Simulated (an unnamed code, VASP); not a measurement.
## ReAu2: VASP beside the unnamed code

The input POSCAR:

```
ReAu2
1.0
    3.2170500000      0.0000000000      0.0000000000
   -1.6085250000      2.7860530000      0.0000000000
    0.0000000000      0.0000000000      5.2436810000
Au Re
2 1
Direct
    0.3333300000      0.6666700000      0.2610000000
    0.6666700000      0.3333300000      0.7960000000
    0.0000000000      0.0000000000      0.0280000000
```

INCAR.step1

```
PREC = Accurate ; ENCUT = 520
ISMEAR = 1 ; SIGMA = 0.001
LREAL = F ; LASPH = T
NELM = 100 ; NBANDS = 22
GGA = PE ; ALGO = Normal
EDIFF = 1E-4 ; LWAVE = T
LCHARG = F
```

Contents of INCAR.step2:

```
PREC = Accurate ; ENCUT = 520
EDIFF = 1E-6 ; ISMEAR = 1
SIGMA = 0.001 ; LREAL = F
LASPH = T ; NELM = 100
ALGO = Normal ; ISIF = 2
LWAVE = F ; LCHARG = F
METAGGA = R2SCAN ; LMIXTAU = T
NBANDS = 22 ; ISTART = 1
```

File KPOINTS:

```
regular mesh
0
Gamma
  6 6 4
```

Input for the unnamed code:

```yaml
crystal:
  lattice:
    - [3.21705, 0.0, 0.0]
    - [-1.608525, 2.786053, 0.0]
    - [0.0, 0.0, 5.243681]
  atoms:
    - { symbol: Au, position: [0.33333, 0.66667, 0.261] }
    - { symbol: Au, position: [0.66667, 0.33333, 0.796] }
    - { symbol: Re, position: [0.0, 0.0, 0.028] }
  symmetry: { tolerance: 0.0003 }
kpoints:
  mp_grid: { grid: [6, 6, 4], shift: [0, 0, 0] }
magnetization:
  spin_polarized: false
scf:
  occupations: { method: methfessel_paxton, width: 0.001 }
hamiltonian:
  pseudopotentials: { kind: paw }
  xc: r2scan
basis:
  ecutwfc: 500
output:
  forces: true
  stress: true
  eigenvalues: true
```

Alike in both runs: task single point; functional r2SCAN; k mesh 6 × 6 × 4; occupations methfessel-paxton of order 1, width 0.001 eV; no spin polarisation.

|  | VASP | unnamed code |
| --- | --- | --- |
| version | VASP 6.6.1 | unnamed code |
| potentials or method | VASP PAW PBE potentials, release 64 (Au, Re) | PAW plane waves |
| plane-wave cutoff (eV) | 520 | 500 |
| valence electrons in the cell | 29 | 53 |

VASP gave:

```
gap on the k mesh at the Fermi level (eV) : none
rms of the force components (eV/Å)        : 6.891
```

Task: Which values does the unnamed code return?

Result: gap on the k mesh at the Fermi level (eV): none; rms of the force components (eV/Å): 6.993.

VASP's potentials were made for PBE, not for r2SCAN. Atom by atom the forces differ by 0.102 eV/Å (rms over components). A gap of «none» marks a metal or a gap that the smearing closes. With one functional, cell and mesh, what is left measures potentials, basis and numerics. VASP's potentials hold 29 valence electrons a cell and the unnamed code's 53, so a difference there can come from the potentials and not from the codes. The unnamed code's warnings: near symmetry operation missed by atoms, structure snapped to symmetry.

The k mesh is coarse, so the values compare programs but aren't converged. Neither program's run includes spin-orbit coupling.

How long it took:

|  | VASP | unnamed code |
| --- | --- | --- |
| wall time | not given | 6 s |
| run on | 1 core | 1 thread |
| processor | AMD EPYC 9R45 (Zen 5) | Intel Xeon Platinum 8488C (Sapphire Rapids) |
| launch command | `mpirun -np 1 vasp_std > vasp.out` | `dft run input.yaml --threads 1 --pin off --max-ram 2560MiB --backend cpu --events-out ev --progress --plain --runs-dir out` |

Each run was timed once on a host shared with other jobs, which can slow it. A time includes anything else that the run computed. The unnamed code was a development build.
